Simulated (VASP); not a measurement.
# NiMoIrPdW (P3m1) in VASP: single point with LDA

Aim: the single point of NiMoIrPdW with LDA.

Everything below comes from runs of VASP 6.6.1. Logs are shortened: lines on timing, memory, paths and dates and some standing lists are left out, and cuts for length are marked.

**1. The cell of the first run**

The structure is trigonal, space group P3m1 (No. 156). Conventional cell: a = 2.716 Å, b = 2.716 Å, c = 10.812 Å, α = 90.00°, β = 90.00°, γ = 120.00°. Ni (site symmetry 3m) has 3 Mo at 2.55 Å and 3 Pd at 2.63 Å and 6 Ni at 2.72 Å within 3.4 Å. Mo (site symmetry 3m) has 3 Ni at 2.55 Å and 6 Mo at 2.72 Å and 3 Ir at 2.78 Å within 3.4 Å. Pd (site symmetry 3m) has 3 Ni at 2.63 Å and 3 W at 2.69 Å and 6 Pd at 2.72 Å within 3.5 Å. Within 3.6 Å of Ir (site symmetry 3m) lie 3 W at 2.71 Å and 6 Ir at 2.72 Å and 3 Mo at 2.78 Å. Within 3.6 Å of W (site symmetry 3m) lie 3 Pd at 2.69 Å and 3 Ir at 2.71 Å and 6 W at 2.72 Å.

**2. Single point, LDA, collinear spin, ferromagnetic start**

INCAR

```
SYSTEM = NiMoIrPdW
PREC = Accurate
ENCUT = 690
EDIFF = 1E-6
ISMEAR = -1
SIGMA = 0.05
LREAL = .False.
LASPH = .True.
NELM = 200
ALGO = Normal
ISIF = 2
LWAVE = .False.
LCHARG = .False.
ISPIN = 2
MAGMOM = 1 1 0 0.6 0
LORBIT = 11
LMAXMIX = 4
NBANDS = 52
GGA_COMPAT = .False.
```

KPOINTS

```
regular mesh
0
Gamma
  8 8 2
  0 0 0
```

POSCAR

```
NiMoIrPdW
1.0
    2.7157871915      0.0000028343      0.0000000000
   -1.3578960503      2.3519392820      0.0000000000
    0.0000000000      0.0000000000     10.8115354124
Ni Mo Pd Ir W
1 1 1 1 1
Direct
    0.3333333333      0.6666666667      0.5979917490
    0.0000000000      0.0000000000      0.4123981948
    0.6666666667      0.3333333333      0.7932583018
    0.6666666667      0.3333333333      0.2003752651
    0.3333333333      0.6666666667      0.9959764892
```

Potentials or basis: VASP PAW LDA potentials, release 64 (Ni_sv_GW, Mo_sv, Pd_sv_GW, Ir_sv_GW, W_sv).

Launch:

```
$ cat potpaw_LDA.64/Ni_sv_GW/POTCAR potpaw_LDA.64/Mo_sv/POTCAR potpaw_LDA.64/Pd_sv_GW/POTCAR potpaw_LDA.64/Ir_sv_GW/POTCAR potpaw_LDA.64/W_sv/POTCAR > POTCAR
$ mpirun -np 1 vasp_std > vasp.out
```

OUTCAR:

```text
SYSTEM = NiMoIrPdW
   PREC = Accurate
   ENCUT = 690
   EDIFF = 1E-6
   ISMEAR = -1
   LREAL = .False.
   LASPH = .True.
   NELM = 200
   ISIF = 2
   ISPIN = 2
   LORBIT = 11

 ion  position               nearest neighbor table
   1  0.333  0.667  0.598-   2 2.55   2 2.55   2 2.55   3 2.63   3 2.63   3 2.63
   2  0.000  0.000  0.412-   1 2.55   1 2.55   1 2.55   4 2.78   4 2.78   4 2.78
   3  0.667  0.333  0.793-   1 2.63   1 2.63   1 2.63   5 2.69   5 2.69   5 2.69
   4  0.667  0.333  0.200-   5 2.71   5 2.71   5 2.71   2 2.78   2 2.78   2 2.78
   5  0.333  0.667  0.996-   3 2.69   3 2.69   3 2.69   4 2.71   4 2.71   4 2.71

  LATTYP: Found a hexagonal cell.
 ALAT       =     2.7157871915
 C/A-ratio  =     3.9809950670

  Lattice vectors:

 A1 = (   2.7157871915,   0.0000028343,   0.0000000000)
 A2 = (  -1.3578960503,   2.3519392820,   0.0000000000)
 A3 = (   0.0000000000,   0.0000000000,  10.8115354124)

Analysis of symmetry for initial positions (statically):
=====================================================================
 Subroutine PRICEL returns:
 Original cell was already a primitive cell.

 Routine SETGRP: Setting up the symmetry group for a
 hexagonal supercell.

 Subroutine GETGRP returns: Found  6 space group operations
 (whereof  6 operations were pure point group operations)
 out of a pool of 24 trial point group operations.

The static configuration has the point symmetry C_3v.

Analysis of symmetry for dynamics (positions and initial velocities):
=====================================================================
 Subroutine PRICEL returns:
 Original cell was already a primitive cell.

 Routine SETGRP: Setting up the symmetry group for a
 hexagonal supercell.

 Subroutine GETGRP returns: Found  6 space group operations
 (whereof  6 operations were pure point group operations)
 out of a pool of 24 trial point group operations.

The dynamic configuration has the point symmetry C_3v.

Analysis of structural, dynamic, and magnetic symmetry:
=====================================================================
 Subroutine PRICEL returns:
 Original cell was already a primitive cell.

 Routine SETGRP: Setting up the symmetry group for a
 hexagonal supercell.

 Subroutine GETGRP returns: Found  6 space group operations
 (whereof  6 operations were pure point group operations)
 out of a pool of 24 trial point group operations.

The overall configuration has the point symmetry C_3v.

[... 130 lines left out ...]
 spin polarized calculation
  energy-cutoff  :      690.00
  volume of cell :       69.06
 maximum number of plane-waves:      2866
 NGX is ok and might be reduce to    24

 number of electron      80.9999998 magnetization       0.0037364

 Free energy of the ion-electron system (eV)
  ---------------------------------------------------
  ext. energy  EPLUGINS =         0.00000000
  ---------------------------------------------------
  free energy    TOTEN  =       -49.62859041 eV

  energy without entropy =      -49.58268199  energy(sigma->0) =      -49.60563620

 E-fermi :  11.1171     XC(G=0): -14.2334

 val. band max:       11.1128319851   @ k =   0.3750   0.1250   0.0000
 cond. band min:      11.1786450334   @ k =   0.3750   0.1250   0.5000
 fundamental gap:      0.0658130484
 Fermi energy:        11.1171203277

 spin component 1

 k-point     1 :       0.0000    0.0000    0.0000
  band No.  band energies     occupation
      1     -90.8832      1.00000
      2     -81.2707      1.00000
      3     -73.3431      1.00000
      4     -62.4848      1.00000
      5     -52.0264      1.00000
      6     -51.7854      1.00000
[... 1089 lines left out ...]
     51      19.7777      0.00000
     52      19.8600      0.00000
 Fermi energy:        11.1171203277

 spin component 2

 k-point     1 :       0.0000    0.0000    0.0000
  band No.  band energies     occupation
      1     -90.8816      1.00000
      2     -81.2706      1.00000
      3     -73.3429      1.00000
      4     -62.4847      1.00000
      5     -52.0248      1.00000
      6     -51.7840      1.00000
[... 1089 lines left out ...]
     51      19.7782      0.00000
     52      19.8612      0.00000

------------------------ aborting loop because EDIFF is reached ----------------------------------------

  FORCE on cell =-STRESS in cart. coord.  units (eV):
  Direction    XX          YY          ZZ          XY          YZ          ZX
  --------------------------------------------------------------------------------------
  -------------------------------------------------------------------------------------
  Total        0.0310084      0.0310084      0.1007383      0.0000000      0.0000000      0.0000000
  in kB        0.7194162      0.7194162      2.3371992      0.0000000      0.0000000      0.0000000
  external PRESSURE =       1.2586772 kB  Pullay stress =       0.0000000 kB

 VOLUME and BASIS-vectors are now :
 -----------------------------------------------------------------------------
  energy-cutoff  :      690.00
  volume of cell :       69.06
      direct lattice vectors                 reciprocal lattice vectors
     2.715787192  0.000002834  0.000000000     0.368217142  0.212590778  0.000000000
    -1.357896050  2.351939282  0.000000000    -0.000000444  0.425180788  0.000000000
     0.000000000  0.000000000 10.811535412     0.000000000  0.000000000  0.092493801

 POSITION                                       TOTAL-FORCE (eV/Angst)
 -----------------------------------------------------------------------------------
     -0.00000      1.56796      6.46521         0.000000     -0.000000      0.025973
      0.00000      0.00000      4.45866        -0.000000      0.000000      0.002159
      1.35789      0.78398      8.57634        -0.000000      0.000000     -0.055571
      1.35789      0.78398      2.16636        -0.000000      0.000000      0.039688
     -0.00000      1.56796     10.76804         0.000000      0.000000     -0.012249
 -----------------------------------------------------------------------------------
    total drift:                               -0.000001      0.000000     -0.006710

  FREE ENERGIE OF THE ION-ELECTRON SYSTEM (eV)
  ---------------------------------------------------
  free  energy   TOTEN  =       -49.6285904132 eV

  energy  without entropy=      -49.5826819923  energy(sigma->0) =      -49.60563620

 total charge

# of ion       s       p       d       f       tot
--------------------------------------------------
    1        2.240   6.260   7.839   0.004  16.343
    2        2.400   6.206   3.997   0.000  12.603
    3        2.192   6.148   7.368   0.015  15.722
    4        3.994   6.121   6.336   0.021  16.472
    5        2.427   6.334   3.463   0.000  12.224
--------------------------------------------------
tot         13.253  31.068  29.004   0.039  73.364

 magnetization (x)

# of ion       s       p       d       f       tot
--------------------------------------------------
    1        0.000   0.000   0.001   0.000   0.001
    2        0.000   0.000   0.000   0.000   0.000
    3        0.000   0.000   0.000   0.000   0.000
    4        0.000   0.000   0.000   0.000   0.000
    5        0.000   0.000   0.000   0.000   0.000
--------------------------------------------------
tot          0.000   0.000   0.002   0.000   0.002
```

Wall time 12 min (1 thread of AMD EPYC 7R43 (Zen 3), shared host); peak memory 0.35 GiB.

What came out:

```yaml
Free_energy: -49.6286 eV
Pressure: 0.1 GPa
Largest_force: 0.056 eV/Å
Net_moment: 0.00 μB per cell
Valence_electrons_inside_the_program's_atomic_spheres: Ni 16.34; Mo 12.60; Pd 15.72; Ir 16.47; W 12.22
```

Forces on the atoms (eV/Å):
```
Ni   0.000  0.000  0.026
Mo   0.000  0.000  0.002
Pd   0.000  0.000 -0.056
Ir   0.000  0.000  0.040
W    0.000  0.000 -0.012
```

Stress tensor (GPa, compression positive):
```
0.07 0.00 0.00
0.00 0.07 0.00
0.00 0.00 0.23
```

Caveat: the moments typed at the start vanished in this run; spin-orbit coupling is left out, which moves the levels of the heavy elements.
